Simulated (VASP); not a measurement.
Set up this calculation in VASP 6.6.1, as the native input.

* Task: electric field gradients
* Functional: PBE
* Potentials or basis: VASP PAW PBE potentials, release 64 (Li_sv)
* Cutoff: 520 eV
* k mesh: 15 × 15 × 8
* Occupations: fermi-dirac, width 0.03 eV
* Spin: no spin polarisation
* Dipole correction: no
* Further INCAR settings: ALGO = Normal; EDIFF = 1e-08; NBANDS = 10

The structure of Li lies in POSCAR:

```
Li
1.0
    3.1720176844      0.0000000000      0.0000000000
   -1.5860088422      2.7470478959      0.0000000000
    0.0000000000      0.0000000000      5.1928881046
Li
2
Direct
    0.3333333333      0.6666666667      0.2500000000
    0.6666666667      0.3333333333      0.7500000000
```

This isn't the form of Li at room conditions, which is bcc.

The input as run:

INCAR

```
SYSTEM = Li
PREC = Accurate
ENCUT = 520
EDIFF = 1E-8
ISMEAR = -1
SIGMA = 0.03
LREAL = .FALSE.
LASPH = .TRUE.
NELM = 100
ALGO = Normal
ISIF = 2
LWAVE = .FALSE.
LCHARG = .FALSE.
GGA = PE
LEFG = .TRUE.
NBANDS = 10
```

KPOINTS

```
Automatic mesh
0
G
  15 15 8
  0 0 0
```

Potentials or basis: VASP PAW PBE potentials, release 64 (Li_sv).

Launch:

```sh
$ cat potpaw_PBE.64/Li_sv/POTCAR > POTCAR
$ mpirun -np 1 vasp_std > vasp.out
```

Results of the run:

- Band gap on the k mesh: zero (bands 3 and 4 overlap by 4.39 eV)
- Largest electric field gradient by atom: under 0.05 V/Å² on every atom

Run time: 15 s on 1 thread of Intel(R) Xeon(R) 6975P-C (Granite Rapids) (shared host), peak memory 0.17 GiB.
